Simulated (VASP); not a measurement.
# Sr (Pm-3m) in VASP: notebook, part 2 of 2

VASP 6.6.1.

## 4. Single point, LDA (43.45 Å³/atom)

This run uses another cell than the first one, of 43.45 Å³/atom.

File INCAR:

```
SYSTEM = Sr
  PREC = Accurate
  ENCUT = 500
  EDIFF = 1E-6
  ISMEAR = -1
  SIGMA = 0.1
  LREAL = .False.
  LASPH = .True.
  NELM = 120
  ALGO = Normal
  ISIF = 2
  LWAVE = .False.
  LCHARG = .False.
  NBANDS = 11
  GGA_COMPAT = .False.
```

File KPOINTS:

```
Automatic mesh
0
Gamma
  10 10 10
  0 0 0
```

File POSCAR:

```
Sr
1.0
    3.5156038845      0.0000000000      0.0000000000
    0.0000000000      3.5156038845      0.0000000000
    0.0000000000      0.0000000000      3.5156038845
Sr
1
Direct
    0.0000000000      0.0000000000      0.0000000000
```

Potentials or basis: VASP PAW LDA potentials, release 64 (Sr_sv).

Launch:

```
cat potpaw_LDA.64/Sr_sv/POTCAR > POTCAR
mpirun -np 1 vasp_std > vasp.out
```

OUTCAR:

```text
SYSTEM = Sr
   PREC = Accurate
   ENCUT = 500
   EDIFF = 1E-6
   ISMEAR = -1
   LREAL = .False.
   LASPH = .True.
   NELM = 120
   ISIF = 2

 ion  position               nearest neighbor table
   1  0.000  0.000  0.000-

  LATTYP: Found a simple cubic cell.
 ALAT       =     3.5156038845

  Lattice vectors:

 A1 = (   3.5156038845,   0.0000000000,   0.0000000000)
 A2 = (   0.0000000000,   3.5156038845,   0.0000000000)
 A3 = (   0.0000000000,   0.0000000000,   3.5156038845)

Analysis of symmetry for initial positions (statically):
=====================================================================
 Subroutine PRICEL returns:
 Original cell was already a primitive cell.

 Routine SETGRP: Setting up the symmetry group for a
 simple cubic supercell.

 Subroutine GETGRP returns: Found 48 space group operations
 (whereof 48 operations were pure point group operations)
 out of a pool of 48 trial point group operations.

The static configuration has the point symmetry O_h .

Analysis of symmetry for dynamics (positions and initial velocities):
=====================================================================
 Subroutine PRICEL returns:
 Original cell was already a primitive cell.

 Routine SETGRP: Setting up the symmetry group for a
 simple cubic supercell.

 Subroutine GETGRP returns: Found 48 space group operations
 (whereof 48 operations were pure point group operations)
 out of a pool of 48 trial point group operations.

The dynamic configuration has the point symmetry O_h .

 Subroutine INISYM returns: Found 48 space group operations
 (whereof 48 operations are pure point group operations),
 and found     1 'primitive' translations

----------------------------------------------------------------------------------------

                                     Primitive cell

  volume of cell :      43.4510

[... 110 lines left out ...]
   LORBIT       =      0    0 simple, 1 ext, 2 COOP (PROOUT), +10 PAW based schemes
   GGA     = CA    functional components
   LHFCALC =     F    Hartree Fock is set to
   AEXX    =    0.0000 exact exchange contribution
   IVDW    =     0    specifies the selected vdW correction
   LEPSILON=     F    determine dielectric tensor
   LRPA    =     F    only Hartree local field effects (RPA)
 non-spin polarized calculation
  energy-cutoff  :      500.00
  volume of cell :       43.45
 maximum number of plane-waves:      1141
 NGX is ok and might be reduce to    28

 number of electron      10.0000000 magnetization

 Free energy of the ion-electron system (eV)
  ---------------------------------------------------
  ext. energy  EPLUGINS =         0.00000000
  ---------------------------------------------------
  free energy    TOTEN  =        -1.51412286 eV

  energy without entropy =       -1.48975747  energy(sigma->0) =       -1.50194016

 E-fermi :   2.0875     XC(G=0):  -8.3185

 val. band max:        1.9489940612   @ k =   0.5000   0.2000   0.1000
 cond. band min:       2.1439098184   @ k =   0.4000   0.4000   0.4000
 fundamental gap:      0.1949157572
 Fermi energy:         2.0875448035

 k-point     1 :       0.0000    0.0000    0.0000
  band No.  band energies     occupation
      1     -34.1715      2.00000
      2     -15.9744      2.00000
      3     -15.9744      2.00000
      4     -15.9744      2.00000
      5      -1.6021      2.00000
      6       2.5892      0.01317
      7       2.5892      0.01317
      8       8.1689      0.00000
      9       8.1689      0.00000
     10       8.1689      0.00000
     11      11.1965      0.00000
[... 309 lines left out ...]
 k-point    24 :       0.3000    0.1000    0.1000
  band No.  band energies     occupation
      1     -34.1240      2.00000
      2     -16.3992      2.00000
      3     -15.9974      2.00000
      4     -15.9900      2.00000
      5       0.0393      2.00000
      6       3.2128      0.00003
      7       3.2671      0.00002
      8       5.8393      0.00000
      9       6.0079      0.00000
     10       7.6285      0.00000
     11       9.6108      0.00000

 [... further k-points ...]

------------------------ aborting loop because EDIFF is reached ----------------------------------------

  FORCE on cell =-STRESS in cart. coord.  units (eV):
  Direction    XX          YY          ZZ          XY          YZ          ZX
  --------------------------------------------------------------------------------------
  -------------------------------------------------------------------------------------
  Total        0.3526122      0.3526122      0.3526122      0.0000000      0.0000000     -0.0000000
  in kB       13.0019369     13.0019369     13.0019369      0.0000000      0.0000000     -0.0000000
  external PRESSURE =      13.0019369 kB  Pullay stress =       0.0000000 kB

 VOLUME and BASIS-vectors are now :
 -----------------------------------------------------------------------------
  energy-cutoff  :      500.00
  volume of cell :       43.45
      direct lattice vectors                 reciprocal lattice vectors
     3.515603884  0.000000000  0.000000000     0.284446153  0.000000000  0.000000000
     0.000000000  3.515603884  0.000000000     0.000000000  0.284446153  0.000000000
     0.000000000  0.000000000  3.515603884     0.000000000  0.000000000  0.284446153

 POSITION                                       TOTAL-FORCE (eV/Angst)
 -----------------------------------------------------------------------------------
      0.00000      0.00000      0.00000         0.000000      0.000000      0.000000
 -----------------------------------------------------------------------------------
    total drift:                               -0.000000      0.000000     -0.000000

  FREE ENERGIE OF THE ION-ELECTRON SYSTEM (eV)
  ---------------------------------------------------
  free  energy   TOTEN  =        -1.5141228602 eV

  energy  without entropy=       -1.4897574652  energy(sigma->0) =       -1.50194016
```

OSZICAR:

```text
N       E                     dE             d eps       ncg     rms          rms(c)
DAV:   1     0.360713954745E+02    0.36071E+02   -0.49209E+03  1232   0.790E+02
DAV:   2     0.523316079911E-01   -0.36019E+02   -0.35397E+02  1448   0.160E+02
DAV:   3    -0.145552808374E+01   -0.15079E+01   -0.14877E+01  1730   0.240E+01
DAV:   4    -0.153515561139E+01   -0.79628E-01   -0.79094E-01  1590   0.450E+00
DAV:   5    -0.153693876721E+01   -0.17832E-02   -0.17831E-02  1771   0.543E-01    0.132E+01
DAV:   6    -0.152306906322E+01    0.13870E-01   -0.92507E-03  1713   0.911E-01    0.763E+00
DAV:   7    -0.151399753562E+01    0.90715E-02   -0.20585E-02  1818   0.121E+00    0.192E-01
DAV:   8    -0.151410644330E+01   -0.10891E-03   -0.37628E-04  1937   0.136E-01    0.555E-02
DAV:   9    -0.151412414292E+01   -0.17700E-04   -0.22436E-05  1942   0.353E-02    0.187E-02
DAV:  10    -0.151412280347E+01    0.13394E-05   -0.31845E-06  1436   0.139E-02    0.430E-03
DAV:  11    -0.151412286021E+01   -0.56739E-07   -0.38864E-07   787   0.322E-03
   1 F= -.15141229E+01 E0= -.15019402E+01  d E =-.243654E-01
```

Run time: 28 s. Hardware: 1 thread of Intel Xeon 8481C, shared host; peak memory 0.15 GiB.

What came out:

```yaml
Free_energy: -1.5141 eV
Pressure: 1.3 GPa
Band_gap_on_the_k_mesh: zero (bands 5 and 6 overlap by 0.45 eV)
```

## 5. The runs side by side

```csv
cell,gap on the mesh (eV),pressure (GPa)
"a = 3.810 Å, 1 atom",none,-0.9
"a = 3.717 Å, 1 atom",none,-0.4
"a = 3.516 Å, 1 atom",none,1.3
```

Alike in all rows: task single point; level LDA; potentials or basis VASP PAW LDA potentials, release 64 (Sr_sv); no spin polarisation; k mesh 10 × 10 × 10; cutoff (eV) 500; smearing fermi-dirac 0.1 eV.

Absolute energies hang on the potentials; compare differences alone.

The gap in the log of VASP goes by the Fermi energy; the results here count the filled bands.